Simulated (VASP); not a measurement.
The system is GaP.

```
CELL_PARAMETERS angstrom
0.00000 2.72525 2.72525
2.72525 0.00000 2.72525
2.72525 2.72525 0.00000
ATOMIC_POSITIONS crystal
Ga 0.00000 0.00000 0.00000
P 0.75000 0.75000 0.75000
```

- Program: VASP 6.6.1
- Task: relaxation of cell and atoms
- Functional: LDA
- Potentials or basis: VASP PAW LDA potentials, release 64 (Ga_d, P)
- Cutoff: 600 eV
- k mesh: 16 × 16 × 16
- Occupations: fermi-dirac, width 0.08 eV
- Spin: no spin polarisation

At the start: pressure -2.7 GPa; volume 20.24 Å³/atom.

How do energy, volume and symmetry change on relaxing?

Over 11 steps the energy falls by 5.4 meV/atom and the volume is 19.61 Å³/atom (-3.1 %); space group F-43m (No. 216, to 0.1 Å) before and after.

The path:
| step | energy change (eV) | largest force (eV/Å) | pressure (GPa) | volume (Å³) |
| --- | --- | --- | --- | --- |
| 1 | 0.0000 | 0.0000 | -2.67 | 40.48 |
| 2 | -0.0073 | 0.0000 | 1.67 | 38.53 |
| 3 | -0.0108 | 0.0000 | -0.08 | 39.22 |
| 4 | -0.0108 | 0.0000 | 0.11 | 39.19 |
| 5 | -0.0107 | 0.0000 | -0.10 | 39.26 |
| 6 | -0.0108 | 0.0000 | 0.04 | 39.22 |
| 7 | -0.0108 | 0.0000 | -0.06 | 39.23 |
| 8 | -0.0108 | 0.0000 | 0.07 | 39.22 |
| 9 | -0.0108 | 0.0000 | -0.06 | 39.23 |
| 10 | -0.0108 | 0.0000 | -0.03 | 39.23 |
| 11 | -0.0108 | 0.0000 | -0.01 | 39.22 |

Final structure:
```
Ga P
1.0
     0.00000    2.69675    2.69675
     2.69675    0.00000    2.69675
     2.69675    2.69675    0.00000
Ga P
1 1
Cartesian
  0.0000 0.0000 0.0000
  4.0451 4.0451 4.0451
```

Time and hardware: the LDA cell relaxation behind this (2 atoms in its input) took 2.2 min on one MPI rank of AMD EPYC 9R45 (Zen 5). Launch command: `mpirun -np 1 vasp_std > vasp.out`. The host was shared with other jobs, which can slow a run.
